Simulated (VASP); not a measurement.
Br, 1 atom in the cell. It takes space group P6/mmm (No. 191, hexagonal). The conventional cell has a = 3.688 Å, b = 3.688 Å, c = 2.533 Å, α = 90.00°, β = 90.00°, γ = 120.00°. Br (site symmetry 6/mmm) has 2 Br at 2.53 Å within 3.3 Å. 

| Property | Result |
| --- | --- |
| Program | VASP 6.6.1 |
| Task | single point |
| Functional | LDA |
| Potentials or basis | VASP PAW LDA potentials, release 64 (Br) |
| Cutoff | 500 eV |
| k mesh | 14 × 14 × 13 |
| Occupations | fermi-dirac, width 0.05 eV |
| Spin | no spin polarisation |
| Dipole correction | no |
| Further INCAR settings | ALGO = Normal; EDIFF = 1e-06; NBANDS = 10 |

Potentials or basis: VASP PAW LDA potentials, release 64 (Br).

Launch:

```console
$ cat potpaw_LDA.64/Br/POTCAR > POTCAR
$ mpirun -np 1 vasp_std > vasp.out
```

Hardware: 1 thread of Intel Xeon 8481C (shared host).

Task: Estimate the wall time of this run.

Result: Wall time 23 s on 1 thread of Intel Xeon 8481C, with other jobs on the host, peak memory 0.16 GiB. Counts: scf iterations 10, k points 168.
